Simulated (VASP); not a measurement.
# Ir (P6_3/mmc) in VASP: a series of runs

Ir is run at these levels: LDA; tasks: relaxation of cell and atoms, single point.

Program: VASP 6.6.1. These are calculated values, not measurements. Logs are shortened: lines on timing, memory, paths and dates and some standing lists are left out, and cuts for length are marked.

**1. The cell of the first run**

It takes space group P6_3/mmc (No. 194, hexagonal). Conventional cell: a = 2.718 Å, b = 2.718 Å, c = 4.439 Å, α = 90.00°, β = 90.00°, γ = 120.00°. Ir (site symmetry -6m2) has 12 Ir at 2.72 Å within 3.6 Å.

This isn't the form of Ir at room conditions, which is fcc.

**2. Relaxation of cell and atoms, LDA**

INCAR reads:

```
SYSTEM = Ir
  ALGO = Normal
  EDIFF = 1E-7
  EDIFFG = -0.05
  ENCUT = 500
  GGA = CA
  GGA_COMPAT = .FALSE.
  IBRION = 2
  ISIF = 3
  ISMEAR = 0
  LASPH = .TRUE.
  LCHARG = .FALSE.
  LREAL = .FALSE.
  LWAVE = .FALSE.
  NELM = 120
  NELMIN = 4
  NSW = 100
  PREC = Accurate
  SIGMA = 0.1
```

KPOINTS reads:

```
k-points
0
G
  9 9 4
  0 0 0
```

POSCAR reads:

```
Ir
1.0
    2.7181147090      0.0000000000      0.0000000000
   -1.3590573545      2.3539563884      0.0000000000
    0.0000000000      0.0000000000      4.4386813198
Ir
2
Direct
    0.3333333333      0.6666666667      0.2500000000
    0.6666666667      0.3333333333      0.7500000000
```

Potentials or basis: VASP PAW LDA potentials, release 64 (Ir).

Command:

```
$ cat potpaw_LDA.64/Ir/POTCAR > POTCAR
$ mpirun -np 1 vasp_std > vasp.out
```

OUTCAR:

```text
SYSTEM = Ir
   EDIFF = 1E-7
   EDIFFG = -0.05
   ENCUT = 500
   GGA = CA
   IBRION = 2
   ISIF = 3
   ISMEAR = 0
   LASPH = .TRUE.
   LREAL = .FALSE.
   NELM = 120
   NELMIN = 4
   NSW = 100
   PREC = Accurate

 ion  position               nearest neighbor table
   1  0.333  0.667  0.250-   2 2.72   2 2.72   2 2.72   2 2.72   2 2.72   2 2.72
   2  0.667  0.333  0.750-   1 2.72   1 2.72   1 2.72   1 2.72   1 2.72   1 2.72

  LATTYP: Found a hexagonal cell.
 ALAT       =     2.7181147090
 C/A-ratio  =     1.6330000000

  Lattice vectors:

 A1 = (   2.7181147090,   0.0000000000,   0.0000000000)
 A2 = (  -1.3590573545,   2.3539563884,   0.0000000000)
 A3 = (   0.0000000000,   0.0000000000,   4.4386813198)

Analysis of symmetry for initial positions (statically):
=====================================================================
 Subroutine PRICEL returns:
 Original cell was already a primitive cell.

 Routine SETGRP: Setting up the symmetry group for a
 hexagonal supercell.

 Subroutine GETGRP returns: Found 24 space group operations
 (whereof 12 operations were pure point group operations)
 out of a pool of 24 trial point group operations.

The static configuration has the point symmetry D_3d.
 The point group associated with its full space group is D_6h.

Analysis of symmetry for dynamics (positions and initial velocities):
=====================================================================
 Subroutine PRICEL returns:
 Original cell was already a primitive cell.

 Routine SETGRP: Setting up the symmetry group for a
 hexagonal supercell.

 Subroutine GETGRP returns: Found 24 space group operations
 (whereof 12 operations were pure point group operations)
 out of a pool of 24 trial point group operations.

The dynamic configuration has the point symmetry D_3d.
 The point group associated with its full space group is D_6h.

 Subroutine INISYM returns: Found 24 space group operations
 (whereof 12 operations are pure point group operations),
 and found     1 'primitive' translations

----------------------------------------------------------------------------------------

                                     Primitive cell

  volume of cell :      28.4001

  direct lattice vectors                    reciprocal lattice vectors
     2.718114709  0.000000000  0.000000000     0.367902060  0.212408353  0.000000000
    -1.359057354  2.353956388  0.000000000     0.000000000  0.424816706  0.000000000
     0.000000000  0.000000000  4.438681320     0.000000000  0.000000000  0.225292137

  length of vectors
     2.718114709  2.718114709  4.438681320     0.424816706  0.424816706  0.225292137

  position of ions in fractional coordinates (direct lattice)
     0.333333333  0.666666667  0.250000000
     0.666666667  0.333333333  0.750000000

  ion indices of the primitive-cell ions
   primitive index   ion index
                 1           1
                 2           2

----------------------------------------------------------------------------------------

 KPOINTS: k-points

Automatic generation of k-mesh.
 Grid dimensions read from file:
 generate k-points for:    9    9    4

 Generating k-lattice:

  Cartesian coordinates                     Fractional coordinates (reciprocal lattice)
     0.040878007  0.023600928  0.000000000     0.111111111  0.000000000  0.000000000
     0.000000000  0.047201856  0.000000000     0.000000000  0.111111111  0.000000000
     0.000000000  0.000000000  0.056323034     0.000000000  0.000000000  0.250000000

  Length of vectors
     0.047201856  0.047201856  0.056323034

  Shift w.r.t. Gamma in fractional coordinates (k-lattice)
     0.000000000  0.000000000  0.000000000

 Subroutine IBZKPT returns following result:
 ===========================================

 Found     36 irreducible k-points:

 Following reciprocal coordinates:
            Coordinates               Weight
  0.000000  0.000000  0.000000      1.000000
  0.111111  0.000000  0.000000      6.000000
  0.222222  0.000000  0.000000      6.000000
  0.333333 -0.000000  0.000000      6.000000
  0.444444  0.000000  0.000000      6.000000
  0.111111  0.111111  0.000000      6.000000
[... 16 lines left out ...]
  0.333333  0.222222  0.250000     24.000000
  0.333333  0.333333  0.250000      4.000000
 [... further k-points ...]
   k-points           NKPTS =     36   k-points in BZ     NKDIM =     36   number of bands    NBANDS=     13
   number of dos      NEDOS =    301   number of ions     NIONS =      2
   total plane-waves  NPLWV =  12800
   dimension x,y,z NGX =    20 NGY =   20 NGZ =   32
   dimension x,y,z NGXF=    40 NGYF=   40 NGZF=   64
   ions per type =               2
   NGX,Y,Z   is equivalent  to a cutoff of  12.23, 12.23, 11.99 a.u.
   NGXF,Y,Z  is equivalent  to a cutoff of  24.46, 24.46, 23.97 a.u.
 SYSTEM =  Ir
   PREC   = accura    normal or accurate (medium, high low for compatibility)
   ISTART =      0    job   : 0-new  1-cont  2-samecut
   ICHARG =      2    charge: 1-file 2-atom 10-const
   ISPIN  =      1    spin polarized calculation?
   LNONCOLLINEAR =      F non collinear calculations
   LSORBIT =      F    spin-orbit coupling
   LASPH  =      T    aspherical Exc in radial PAW
   ENCUT  =  500.0 eV  36.75 Ry    6.06 a.u.   4.96  4.96  8.09*2*pi/ulx,y,z
   NELM   =    120;   NELMIN=  4; NELMDL= -5     # of ELM steps
   EDIFF  = 0.1E-06   stopping-criterion for ELM
   LREAL  =      F    real-space projection
   EDIFFG = -.5E-01   stopping-criterion for IOM
   NSW    =    100    number of steps for IOM
   IBRION =      2    ionic relax: 0-MD 1-quasi-New 2-CG
   NFREE  =      1    steps in history (QN), initial steepest desc. (CG)
   ISIF   =      3    stress and relaxation
   ISYM   =      2    0-nonsym 1-usesym 2-fastsym
   POTIM  = 0.5000    time-step for ionic-motion
   TEBEG  =    0.0;   TEEND  =   0.0 temperature during run
   PSTRESS=    0.0 pullay stress
   NELECT =      18.0000    total number of electrons
   NUPDOWN=      -1.0000    fix difference up-down
   EMIN   =  10.00;   EMAX   =-10.00  energy-range for DOS
   EFERMI =   0.00;   METHOD = LEGACY
   ISMEAR =     0;   SIGMA  =   0.10  broadening in eV -4-tet -1-fermi 0-gaus
   EFERMI_NEDOS =   21; number of points for ismear=-14 and -15
   IALGO  =     38    algorithm
   IMIX   =      4    mixing-type and parameters
     AMIX     =   0.40;   BMIX     =  1.00
     AMIX_MAG =   1.60;   BMIX_MAG =  1.00
  volume/ion in A,a.u.               =      14.20        95.83
  Fermi-wavevector in a.u.,A,eV,Ry     =   1.406238  2.657405 26.905608  1.977506
  Thomas-Fermi vector in A             =   2.528619
   LORBIT       =      0    0 simple, 1 ext, 2 COOP (PROOUT), +10 PAW based schemes
   GGA     = CA    functional components
   LHFCALC =     F    Hartree Fock is set to
   AEXX    =    0.0000 exact exchange contribution
   IVDW    =     0    specifies the selected vdW correction
   LEPSILON=     F    determine dielectric tensor
   LRPA    =     F    only Hartree local field effects (RPA)
 conjugate gradient relaxation of ions
 non-spin polarized calculation
 Gauss-broadening in eV      SIGMA  =   0.10
  energy-cutoff  :      500.00
  volume of cell :       28.40
 maximum number of plane-waves:       756
 NGX is ok and might be reduce to    20

--------------------------------------- Ionic step        1  -------------------------------------------

 number of electron      18.0000002 magnetization

 Free energy of the ion-electron system (eV)
  ---------------------------------------------------
  ext. energy  EPLUGINS =         0.00000000
  ---------------------------------------------------
  free energy    TOTEN  =       -20.54139077 eV

  energy without entropy =      -20.53644136  energy(sigma->0) =      -20.53891607

------------------------ aborting loop because EDIFF is reached ----------------------------------------

  FORCE on cell =-STRESS in cart. coord.  units (eV):
  Direction    XX          YY          ZZ          XY          YZ          ZX
  --------------------------------------------------------------------------------------
  -------------------------------------------------------------------------------------
  Total       -0.9415842     -0.9415842     -1.5162844      0.0000000     -0.0000000      0.0000000
  in kB      -53.1189649    -53.1189649    -85.5403659      0.0000000     -0.0000000      0.0000000
  external PRESSURE =     -63.9260986 kB  Pullay stress =       0.0000000 kB
[... 201 lines left out ...]
  energy  without entropy=      -20.5457113866  energy(sigma->0) =      -20.54873598

--------------------------------------- Ionic step        7  -------------------------------------------

 number of electron      18.0000001 magnetization

 Free energy of the ion-electron system (eV)
  ---------------------------------------------------
  ext. energy  EPLUGINS =         0.00000000
  ---------------------------------------------------
  free energy    TOTEN  =       -20.55206048 eV

  energy without entropy =      -20.54649245  energy(sigma->0) =      -20.54927647

 E-fermi :  10.5695     XC(G=0): -14.2140

 val. band max:       10.4592809795   @ k =   0.3333   0.1111   0.2500
 cond. band min:      10.6104336288   @ k =   0.3333   0.3333   0.0000
 fundamental gap:      0.1511526493
 Fermi energy:        10.5695066285

 k-point     1 :       0.0000    0.0000    0.0000
  band No.  band energies     occupation
      1      -0.7052      2.00000
      2       2.3138      2.00000
      3       6.5977      2.00000
      4       6.7095      2.00000
      5       6.7095      2.00000
      6       7.3865      2.00000
      7       7.3865      2.00000
      8       8.2171      2.00000
      9       8.2171      2.00000
     10       9.8428      2.00000
     11      10.9447      0.00000
     12      10.9447      0.00000
     13      17.8710      0.00000
[... 353 lines left out ...]
 k-point    24 :       0.3333    0.3333    0.2500
  band No.  band energies     occupation
      1       4.0998      2.00000
      2       4.4225      2.00000
      3       4.4225      2.00000
      4       5.4390      2.00000
      5       6.3648      2.00000
      6       6.3648      2.00000
      7       8.0459      2.00000
      8       9.6488      2.00000
      9      10.8401      0.00013
     10      10.8401      0.00013
     11      15.9978      0.00000
     12      15.9978      0.00000
     13      18.3719      0.00000

 [... further k-points ...]

------------------------ aborting loop because EDIFF is reached ----------------------------------------

  FORCE on cell =-STRESS in cart. coord.  units (eV):
  Direction    XX          YY          ZZ          XY          YZ          ZX
  --------------------------------------------------------------------------------------
  -------------------------------------------------------------------------------------
  Total        0.0208691      0.0208691      0.0255943      0.0000000      0.0000000     -0.0000000
  in kB        1.1972753      1.1972753      1.4683630      0.0000000      0.0000000     -0.0000000
  external PRESSURE =       1.2876379 kB  Pullay stress =       0.0000000 kB
[... 17 lines left out ...]
  FREE ENERGIE OF THE ION-ELECTRON SYSTEM (eV)
  ---------------------------------------------------
  free  energy   TOTEN  =       -20.5520604833 eV

  energy  without entropy=      -20.5464924468  energy(sigma->0) =      -20.54927647

 reached required accuracy - stopping structural energy minimisation
```

Run time: 28 s. Hardware: 1 thread of Intel Xeon 8481C, shared host; peak memory 0.14 GiB.

Results:

```yaml
Free_energy: -20.5521 eV
Relaxed_volume: 13.96 Å³/atom
Relaxed_cell: a = 2.709 Å, b = 2.709 Å, c = 4.395 Å, α = 90.00°, β = 90.00°, γ = 120.00°
Space_group_after_relaxing_to_0.1_Å: P6_3/mmc (No. 194)
Energy_gained_by_relaxing: 5.3 meV/atom
Ionic_steps: 7
Pressure_after_relaxing: 0.1 GPa
Band_gap_on_the_k_mesh: zero (bands 9 and 10 overlap by 3.15 eV)
```

Step by step:
| step | energy change (eV) | largest force (eV/Å) | pressure (GPa) | volume (Å³) |
| --- | --- | --- | --- | --- |
| 1 | 0.0000 | 0.0000 | -6.39 | 28.40 |
| 2 | 0.1597 | 0.0000 | 31.92 | 26.13 |
| 3 | -0.0103 | 0.0000 | -0.02 | 27.94 |
| 4 | -0.0103 | 0.0000 | 0.17 | 27.92 |
| 5 | -0.0103 | 0.0000 | 0.31 | 27.91 |
| 6 | -0.0104 | 0.0000 | -0.02 | 27.94 |
| 7 | -0.0107 | 0.0000 | 0.13 | 27.93 |

Final structure:
```xyz
2
Lattice="2.7087 0.0000 0.0000 -1.3544 2.3458 0.0000 0.0000 0.0000 4.3950" Properties=species:S:1:pos:R:3 pbc="T T T"
Ir    0.0000    1.5639    1.0987
Ir    1.3544    0.7819    3.2962
```

Caveat: spin-orbit coupling is left out, which moves the levels of the heavy elements.

**3. Relaxation of cell and atoms, LDA**

This run uses another cell than the first one, of 13.88 Å³/atom.

INCAR reads:

```
PREC     = Accurate       # precision mode
ENCUT    = 500            # plane-wave cutoff, eV
EDIFF    = 1E-7           # SCF threshold, eV
ISMEAR   = 0              # smearing method
SIGMA    = 0.1            # smearing width, eV
LREAL    = False          # projectors in reciprocal space
LASPH    = True           # aspherical terms in the spheres
NELM     = 120            # most SCF steps
ALGO     = Normal         # electronic algorithm
ISIF     = 3              # what is computed and relaxed
LWAVE    = False          # write WAVECAR
LCHARG   = False          # write CHGCAR
IBRION   = 2              # ionic algorithm
NSW      = 100            # ionic steps
EDIFFG   = -0.002         # ionic threshold
GGA_COMPAT= False        
NELMIN   = 4
```

KPOINTS reads:

```
regular mesh
0
Gamma
  18 18 10
```

POSCAR reads:

```
Ir
1.0
    2.7030541958      0.0000000000      0.0000000000
   -1.3515270979      2.3409136014      0.0000000000
    0.0000000000      0.0000000000      4.3865887121
Ir
2
Direct
    0.3333333333      0.6666666667      0.2500000000
    0.6666666667      0.3333333333      0.7500000000
```

Potentials or basis: VASP PAW LDA potentials, release 64 (Ir).

Command:

```
$ cat potpaw_LDA.64/Ir/POTCAR > POTCAR
$ mpirun -np 1 vasp_std > vasp.out
```

Wall time 2.4 min (1 thread of Intel Xeon 8481C, shared host); peak memory 0.19 GiB.

Results (log left out):

```yaml
Free_energy: -20.5035 eV
Relaxed_volume: 13.99 Å³/atom
Relaxed_cell: a = 2.711 Å, b = 2.711 Å, c = 4.395 Å, α = 90.00°, β = 90.00°, γ = 120.00°
Space_group_after_relaxing_to_0.1_Å: P6_3/mmc (No. 194)
Energy_gained_by_relaxing: 1.1 meV/atom
Ionic_steps: 6
Pressure_after_relaxing: 0.0 GPa
Band_gap_on_the_k_mesh: zero (bands 9 and 10 overlap by 3.43 eV)
```

The path:
| step | energy change (eV) | largest force (eV/Å) | pressure (GPa) | volume (Å³) |
| --- | --- | --- | --- | --- |
| 1 | 0.0000 | 0.0000 | 3.16 | 27.76 |
| 2 | 0.0318 | 0.0000 | -11.70 | 28.87 |
| 3 | -0.0021 | 0.0000 | -0.06 | 27.98 |
| 4 | -0.0021 | 0.0000 | 0.00 | 27.97 |
| 5 | -0.0021 | 0.0000 | 0.02 | 27.97 |
| 6 | -0.0021 | 0.0000 | 0.02 | 27.97 |

Final structure:
```
CELL_PARAMETERS angstrom
2.71099 0.00000 0.00000
-1.35550 2.34779 0.00000
0.00000 0.00000 4.39466
ATOMIC_POSITIONS crystal
Ir 0.33333 0.66667 0.25000
Ir 0.66667 0.33333 0.75000
```

Levels at points of the mesh, in eV from the Fermi level:
```tsv
k point	band 6	band 7	band 8	band 9	band 10	band 11	band 12	band 13
(0.00, 0.00, 0.00)	-3.28	-3.28	-2.46	-2.46	-0.81	0.27	0.27	7.19
(0.50, 0.00, 0.00)	-3.51	-3.07	0.72	1.00	1.16	3.02	4.50	8.33
(0.00, 0.00, 0.50)	-4.08	-4.08	-4.08	-0.49	-0.49	-0.49	-0.49	13.66
(0.50, 0.00, 0.50)	-2.20	-1.00	-1.00	0.98	0.98	2.06	2.06	7.80
```

Caveat: spin-orbit coupling is left out, which moves the levels of the heavy elements.

**4. Single point, LDA**

INCAR reads:

```
SYSTEM = Ir
PREC = Accurate
ENCUT = 500
EDIFF = 1E-6
ISMEAR = 0
SIGMA = 0.1
LREAL = .FALSE.
LASPH = .TRUE.
NELM = 120
ALGO = Normal
ISIF = 2
LWAVE = .FALSE.
LCHARG = .FALSE.
GGA = CA
NBANDS = 16
GGA_COMPAT = .FALSE.
```

KPOINTS reads:

```
Automatic mesh
0
G
  9 9 4
  0 0 0
```

POSCAR reads:

```
Ir
1.0
    2.7181147090      0.0000000000      0.0000000000
   -1.3590573545      2.3539563884      0.0000000000
    0.0000000000      0.0000000000      4.4386813198
Ir
2
Direct
    0.3333333333      0.6666666667      0.2500000000
    0.6666666667      0.3333333333      0.7500000000
```

Command:

```
$ cat potpaw_LDA.64/Ir/POTCAR > POTCAR
$ mpirun -np 1 vasp_std > vasp.out
```

Wall time 11 s (1 thread of Intel Xeon 8481C, shared host); peak memory 0.14 GiB.

The run converged. Its results:

```
Free energy            : -20.5414 eV
Pressure               : -6.4 GPa
Band gap on the k mesh : zero (bands 9 and 10 overlap by 3.09 eV)
```

Stress tensor (GPa, compression positive):
```
-5.31  0.00  0.00
 0.00 -5.31  0.00
 0.00  0.00 -8.56
```

Levels at points of the mesh, in eV from the Fermi level:
| k point | band 5 | band 6 | band 7 | band 8 | band 9 | band 10 | band 11 | band 12 | band 13 | band 14 |
| --- | --- | --- | --- | --- | --- | --- | --- | --- | --- | --- |
| (0.00, 0.00, 0.00) | -3.75 | -3.10 | -3.10 | -2.23 | -2.23 | -0.74 | 0.38 | 0.38 | 7.06 | 14.42 |
| (0.00, 0.00, 0.50) | -3.85 | -3.85 | -3.85 | -3.85 | -0.37 | -0.37 | -0.37 | -0.37 | 13.72 | 13.72 |

Caveat: the cell stands under tension; spin-orbit coupling is left out, which moves the levels of the heavy elements.

**5. The runs side by side**

```csv
task,cell,k mesh,gap on the mesh (eV),pressure (GPa),relaxed volume (Å³/atom)
relaxation of cell and atoms,"relaxed from a = 2.718, b = 2.718, c = 4.439 Å, angles 90.0, 90.0, 120.0°, 2 atoms",9 × 9 × 4,none,0.1,13.96
relaxation of cell and atoms,"relaxed from a = 2.703, b = 2.703, c = 4.387 Å, angles 90.0, 90.0, 120.0°, 2 atoms",18 × 18 × 10,none,0.0,13.99
single point,"a = 2.718, b = 2.718, c = 4.439 Å, angles 90.0, 90.0, 120.0°, 2 atoms",9 × 9 × 4,none,-6.4,-
```

Alike in all rows: level LDA; potentials or basis VASP PAW LDA potentials, release 64 (Ir); no spin polarisation; cutoff (eV) 500; smearing gaussian 0.1 eV.

Caveats: spin-orbit coupling is left out, which moves the levels of the heavy elements; the cell stands under tension (at least some runs).

Total energies depend on the potentials used, so only differences within one code and one set of settings carry meaning.

The gap in the log of VASP goes by the Fermi energy; the results here count the filled bands.